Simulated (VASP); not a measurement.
# Te2Mo in VASP: further runs

The runs below take Te2Mo through single point, with PBEsol.

Everything below comes from runs of VASP 6.6.1. Logs are shortened: lines on timing, memory, paths and dates and some standing lists are left out, and cuts for length are marked.

## Step 1: The cell of the first run

The cell holds a slab with vacuum, 6 atoms: a = 6.362 Å, b = 3.480 Å, c = 36.176 Å, α = 90.00°, β = 90.14°, γ = 90.00°.

## Step 2: Single point, PBEsol

The input, INCAR:

```
SYSTEM = Te2Mo
PREC     = Accurate       ! precision mode
ENCUT    = 500            ! plane-wave cutoff, eV
EDIFF    = 1E-6           ! SCF threshold, eV
ISMEAR   = 0              ! smearing method
SIGMA    = 0.1            ! smearing width, eV
LREAL    = .FALSE.        ! projectors in reciprocal space
LASPH    = .TRUE.         ! aspherical terms in the spheres
NELM     = 120            ! most SCF steps
ALGO     = Normal         ! electronic algorithm
ISIF     = 2              ! what is computed and relaxed
LWAVE    = .FALSE.        ! write WAVECAR
LCHARG   = .FALSE.        ! write CHGCAR
GGA      = PS             ! functional
NBANDS   = 35             ! bands
GGA_COMPAT= .FALSE.
```

The input, KPOINTS:

```
Automatic mesh
0
G
  4 6 1
  0 0 0
```

The input, POSCAR:

```
Te2Mo
1.0
    6.3616090156      0.0000000000      0.0000000000
    0.0000000000      3.4804030600      0.0000000000
   -0.0857412231      0.0000000000     36.1758904685
Te Mo
4 2
Direct
    0.0791521300      0.7500000000      0.4434726800
    0.9208478700      0.2500000000      0.5565273200
    0.5707489000      0.2500000000      0.4592964200
    0.4292511000      0.7500000000      0.5407035800
    0.8186524400      0.7500000000      0.5025346300
    0.1813475600      0.2500000000      0.4974653700
```

Potentials or basis: VASP PAW PBE potentials, release 64 (Te, Mo_sv).

Launch:

```sh
$ cat potpaw_PBE.64/Te/POTCAR potpaw_PBE.64/Mo_sv/POTCAR > POTCAR
$ mpirun -np 1 vasp_std > vasp.out
```

OUTCAR:

```text
SYSTEM = Te2Mo
   PREC = Accurate
   ENCUT = 500
   EDIFF = 1E-6
   ISMEAR = 0
   LREAL = .FALSE.
   LASPH = .TRUE.
   NELM = 120
   ISIF = 2
   GGA = PS

 ion  position               nearest neighbor table
   1  0.079  0.750  0.443-   6 2.69   6 2.69   5 2.71   3 3.62   3 3.62
   2  0.921  0.250  0.557-   5 2.69   5 2.69   6 2.71   4 3.62   4 3.62
   3  0.571  0.250  0.459-   5 2.82   5 2.82   6 2.84   4 3.54   4 3.54   1 3.62   1 3.62
   4  0.429  0.750  0.541-   6 2.82   6 2.82   5 2.84   3 3.54   3 3.54   2 3.62   2 3.62
   5  0.819  0.750  0.503-   2 2.69   2 2.69   1 2.71   3 2.82   3 2.82   4 2.84   6 2.90   6 2.90

   6  0.181  0.250  0.497-   1 2.69   1 2.69   2 2.71   4 2.82   4 2.82   3 2.84   5 2.90   5 2.90

  LATTYP: Found a simple monoclinic cell.
 ALAT       =     6.3616090156
 B/A-ratio  =     0.5470947761
 C/A-ratio  =     5.6866104138
 COS(beta)  =    -0.0023701139

  Lattice vectors:

 A1 = (   6.3616090156,   0.0000000000,   0.0000000000)
 A2 = (   0.0000000000,   3.4804030600,   0.0000000000)
 A3 = (  -0.0857412231,   0.0000000000,  36.1758904685)

Analysis of symmetry for initial positions (statically):
=====================================================================
 Subroutine PRICEL returns:
 Original cell was already a primitive cell.

 Routine SETGRP: Setting up the symmetry group for a
 simple monoclinic supercell.

 Subroutine GETGRP returns: Found  4 space group operations
 (whereof  2 operations were pure point group operations)
 out of a pool of  4 trial point group operations.

The static configuration has the point symmetry S_2 .
 The point group associated with its full space group is C_2h.

Analysis of symmetry for dynamics (positions and initial velocities):
=====================================================================
 Subroutine PRICEL returns:
 Original cell was already a primitive cell.

 Routine SETGRP: Setting up the symmetry group for a
 simple monoclinic supercell.

 Subroutine GETGRP returns: Found  4 space group operations
 (whereof  2 operations were pure point group operations)
 out of a pool of  4 trial point group operations.

The dynamic configuration has the point symmetry S_2 .
 The point group associated with its full space group is C_2h.

 Subroutine INISYM returns: Found  4 space group operations
 (whereof  2 operations are pure point group operations),
 and found     1 'primitive' translations

----------------------------------------------------------------------------------------

                                     Primitive cell

  volume of cell :     800.9691

  direct lattice vectors                    reciprocal lattice vectors
     6.361609016  0.000000000  0.000000000     0.157192936  0.000000000  0.000372566
     0.000000000  3.480403060  0.000000000     0.000000000  0.287323044  0.000000000
    -0.085741223  0.000000000 36.175890469     0.000000000  0.000000000  0.027642720

  length of vectors
     6.361609016  3.480403060 36.175992077     0.157193378  0.287323044  0.027642720

  position of ions in fractional coordinates (direct lattice)
     0.079152130  0.750000000  0.443472680
     0.920847870  0.250000000  0.556527320
     0.570748900  0.250000000  0.459296420
     0.429251100  0.750000000  0.540703580
     0.818652440  0.750000000  0.502534630
     0.181347560  0.250000000  0.497465370

  ion indices of the primitive-cell ions
   primitive index   ion index
                 1           1
                 2           2
                 3           3
                 4           4
                 5           5
                 6           6

----------------------------------------------------------------------------------------

 KPOINTS: Automatic mesh

Automatic generation of k-mesh.
 Grid dimensions read from file:
 generate k-points for:    4    6    1

 Generating k-lattice:

  Cartesian coordinates                     Fractional coordinates (reciprocal lattice)
     0.039298234  0.000000000  0.000093142     0.250000000  0.000000000 -0.000000000
     0.000000000  0.047887174  0.000000000     0.000000000  0.166666667  0.000000000
     0.000000000  0.000000000  0.027642720     0.000000000  0.000000000  1.000000000

  Length of vectors
     0.039298344  0.047887174  0.027642720

  Shift w.r.t. Gamma in fractional coordinates (k-lattice)
     0.000000000  0.000000000  0.000000000

 Subroutine IBZKPT returns following result:
 ===========================================

 Found     12 irreducible k-points:

 Following reciprocal coordinates:
            Coordinates               Weight
  0.000000  0.000000  0.000000      1.000000
  0.250000  0.000000 -0.000000      2.000000
  0.500000  0.000000 -0.000000      1.000000
  0.000000  0.166667  0.000000      2.000000
  0.250000  0.166667 -0.000000      4.000000
  0.500000  0.166667 -0.000000      2.000000
  0.000000  0.333333  0.000000      2.000000
  0.250000  0.333333 -0.000000      4.000000
  0.500000  0.333333 -0.000000      2.000000
  0.000000  0.500000  0.000000      1.000000
  0.250000  0.500000 -0.000000      2.000000
  0.500000  0.500000 -0.000000      1.000000
   k-points           NKPTS =     12   k-points in BZ     NKDIM =     12   number of bands    NBANDS=     35
   number of dos      NEDOS =    301   number of ions     NIONS =      6
   total plane-waves  NPLWV = 362880
   dimension x,y,z NGX =    48 NGY =   28 NGZ =  270
   dimension x,y,z NGXF=    96 NGYF=   56 NGZF=  540
   ions per type =               4   2
   NGX,Y,Z   is equivalent  to a cutoff of  12.54, 13.37, 12.41 a.u.
   NGXF,Y,Z  is equivalent  to a cutoff of  25.09, 26.75, 24.82 a.u.
 SYSTEM =  Te2Mo
   PREC   = accura    normal or accurate (medium, high low for compatibility)
   ISTART =      0    job   : 0-new  1-cont  2-samecut
   ICHARG =      2    charge: 1-file 2-atom 10-const
   ISPIN  =      1    spin polarized calculation?
   LNONCOLLINEAR =      F non collinear calculations
   LSORBIT =      F    spin-orbit coupling
   LASPH  =      T    aspherical Exc in radial PAW
   ENCUT  =  500.0 eV  36.75 Ry    6.06 a.u.  11.60  6.35 65.96*2*pi/ulx,y,z
   NELM   =    120;   NELMIN=  2; NELMDL= -5     # of ELM steps
   EDIFF  = 0.1E-05   stopping-criterion for ELM
   LREAL  =      F    real-space projection
   EDIFFG = 0.1E-04   stopping-criterion for IOM
   NSW    =      0    number of steps for IOM
   IBRION =     -1    ionic relax: 0-MD 1-quasi-New 2-CG
   NFREE  =      0    steps in history (QN), initial steepest desc. (CG)
   ISIF   =      2    stress and relaxation
   ISYM   =      2    0-nonsym 1-usesym 2-fastsym
   POTIM  = 0.5000    time-step for ionic-motion
   TEBEG  =    0.0;   TEEND  =   0.0 temperature during run
   PSTRESS=    0.0 pullay stress
   NELECT =      52.0000    total number of electrons
   NUPDOWN=      -1.0000    fix difference up-down
   EMIN   =  10.00;   EMAX   =-10.00  energy-range for DOS
   EFERMI =   0.00;   METHOD = LEGACY
   ISMEAR =     0;   SIGMA  =   0.10  broadening in eV -4-tet -1-fermi 0-gaus
   EFERMI_NEDOS =   21; number of points for ismear=-14 and -15
   IALGO  =     38    algorithm
   IMIX   =      4    mixing-type and parameters
     AMIX     =   0.40;   BMIX     =  1.00
     AMIX_MAG =   1.60;   BMIX_MAG =  1.00
  volume/ion in A,a.u.               =     133.49       900.87
  Fermi-wavevector in a.u.,A,eV,Ry     =   0.657967  1.243377  5.890240  0.432920
  Thomas-Fermi vector in A             =   1.729641
   LORBIT       =      0    0 simple, 1 ext, 2 COOP (PROOUT), +10 PAW based schemes
   GGA     = PS    functional components
   LHFCALC =     F    Hartree Fock is set to
   AEXX    =    0.0000 exact exchange contribution
   IVDW    =     0    specifies the selected vdW correction
   LEPSILON=     F    determine dielectric tensor
   LRPA    =     F    only Hartree local field effects (RPA)
 non-spin polarized calculation
 Gauss-broadening in eV      SIGMA  =   0.10
  energy-cutoff  :      500.00
  volume of cell :      800.97
 maximum number of plane-waves:     20388
 NGX is ok and might be reduce to    48

 number of electron      51.9999996 magnetization

 Free energy of the ion-electron system (eV)
  ---------------------------------------------------
  ext. energy  EPLUGINS =         0.00000000
  ---------------------------------------------------
  free energy    TOTEN  =       -39.09350239 eV

  energy without entropy =      -39.08814626  energy(sigma->0) =      -39.09082433

 E-fermi :  -2.3059     XC(G=0):  -2.3169

 val. band max:       -2.5029307783   @ k =   0.2500   0.0000  -0.0000
 cond. band min:      -2.3025415636   @ k =   0.0000   0.1667   0.0000
 fundamental gap:      0.2003892147
 Fermi energy:        -2.3058884272

 k-point     1 :       0.0000    0.0000    0.0000
  band No.  band energies     occupation
      1     -63.2057      2.00000
      2     -63.1478      2.00000
      3     -37.4780      2.00000
      4     -37.4274      2.00000
      5     -37.3696      2.00000
      6     -37.2635      2.00000
[... 27 lines left out ...]
     34       1.1457      0.00000
     35       1.7529      0.00000

 k-point     2 :       0.2500    0.0000   -0.0000
  band No.  band energies     occupation
      1     -63.2056      2.00000
      2     -63.1479      2.00000
      3     -37.4744      2.00000
      4     -37.4270      2.00000
      5     -37.3698      2.00000
      6     -37.2639      2.00000
[... 27 lines left out ...]
     34       1.3165      0.00000
     35       1.9388      0.00000

 k-point     3 :       0.5000    0.0000   -0.0000
  band No.  band energies     occupation
      1     -63.2055      2.00000
      2     -63.1480      2.00000
      3     -37.4707      2.00000
      4     -37.4267      2.00000
      5     -37.3701      2.00000
      6     -37.2643      2.00000
[... 27 lines left out ...]
     34       1.4097      0.00000
     35       2.3154      0.00000
[... 267 lines left out ...]
 k-point    11 :       0.2500    0.5000   -0.0000
  band No.  band energies     occupation
      1     -63.1711      2.00000
      2     -63.1711      2.00000
      3     -37.5351      2.00000
      4     -37.5351      2.00000
      5     -37.3214      2.00000
      6     -37.3214      2.00000
[... 27 lines left out ...]
     34       1.2332      0.00000
     35       2.7369      0.00000

 k-point    12 :       0.5000    0.5000   -0.0000
  band No.  band energies     occupation
      1     -63.1711      2.00000
      2     -63.1711      2.00000
      3     -37.5367      2.00000
      4     -37.5367      2.00000
      5     -37.3210      2.00000
      6     -37.3210      2.00000
[... 27 lines left out ...]
     34       1.1690      0.00000
     35       2.2254      0.00000

------------------------ aborting loop because EDIFF is reached ----------------------------------------

  FORCE on cell =-STRESS in cart. coord.  units (eV):
  Direction    XX          YY          ZZ          XY          YZ          ZX
  --------------------------------------------------------------------------------------
  -------------------------------------------------------------------------------------
  Total       -3.1473551     -3.3479591     -1.3427354      0.0000000      0.0000000      0.0314019
  in kB       -6.2956501     -6.6969181     -2.6858717      0.0000000      0.0000000      0.0628131
  external PRESSURE =      -5.2261466 kB  Pullay stress =       0.0000000 kB

 VOLUME and BASIS-vectors are now :
 -----------------------------------------------------------------------------
  energy-cutoff  :      500.00
  volume of cell :      800.97
      direct lattice vectors                 reciprocal lattice vectors
     6.361609016  0.000000000  0.000000000     0.157192936  0.000000000  0.000372566
     0.000000000  3.480403060  0.000000000     0.000000000  0.287323044  0.000000000
    -0.085741223  0.000000000 36.175890469     0.000000000  0.000000000  0.027642720

 POSITION                                       TOTAL-FORCE (eV/Angst)
 -----------------------------------------------------------------------------------
      0.46551      2.61030     16.04302         0.023072     -0.000000      0.178796
      5.81036      0.87010     20.13287        -0.023072     -0.000000     -0.178796
      3.59150      0.87010     16.61546        -0.039042      0.000000      0.203631
      2.68437      2.61030     19.56043         0.039042     -0.000000     -0.203631
      5.16486      2.61030     18.17964         0.059871     -0.000000      0.028570
      1.11101      0.87010     17.99625        -0.059871     -0.000000     -0.028570
 -----------------------------------------------------------------------------------
    total drift:                                0.000000     -0.000000     -0.000000

  FREE ENERGIE OF THE ION-ELECTRON SYSTEM (eV)
  ---------------------------------------------------
  free  energy   TOTEN  =       -39.0935023920 eV

  energy  without entropy=      -39.0881462603  energy(sigma->0) =      -39.09082433
```

Run time: 8.5 min. Hardware: 1 thread of Oxide Virtual Turin-like, shared host; peak memory 0.81 GiB.

Results:

- Free energy: -39.0935 eV
- Largest force: 0.207 eV/Å
- Band gap on the k mesh: zero (bands 26 and 27 overlap by 0.20 eV)

Forces on the atoms (eV/Å):
```
Te   0.023  0.000  0.179
Te  -0.023  0.000 -0.179
Te  -0.039  0.000  0.204
Te   0.039  0.000 -0.204
Mo   0.060  0.000  0.029
Mo  -0.060  0.000 -0.029
```

Levels at points of the mesh, in eV from the Fermi level:
| k point | band 23 | band 24 | band 25 | band 26 | band 27 | band 28 | band 29 | band 30 |
| --- | --- | --- | --- | --- | --- | --- | --- | --- |
| (0.00, 0.00, 0.00) | -0.91 | -0.56 | -0.27 | 0.20 | 0.66 | 1.12 | 1.74 | 2.14 |
| (0.50, 0.00, 0.00) | -1.21 | -0.77 | -0.74 | -0.62 | 0.12 | 1.11 | 1.49 | 1.84 |
| (0.00, 0.50, 0.00) | -1.56 | -1.56 | -1.36 | -1.36 | 1.20 | 1.20 | 1.46 | 1.46 |
| (0.50, 0.50, 0.00) | -1.68 | -1.68 | -0.81 | -0.81 | 1.12 | 1.12 | 1.93 | 1.93 |

Caveat: there is no dipole correction, which matters where the two faces differ; the PAW data sets were made with another functional, which shifts forces and pressure a little; spin-orbit coupling is left out, which moves the levels of the heavy elements.

(Part 1 of 2 ends here.)

The gap in the log of VASP goes by the Fermi energy; the results here count the filled bands.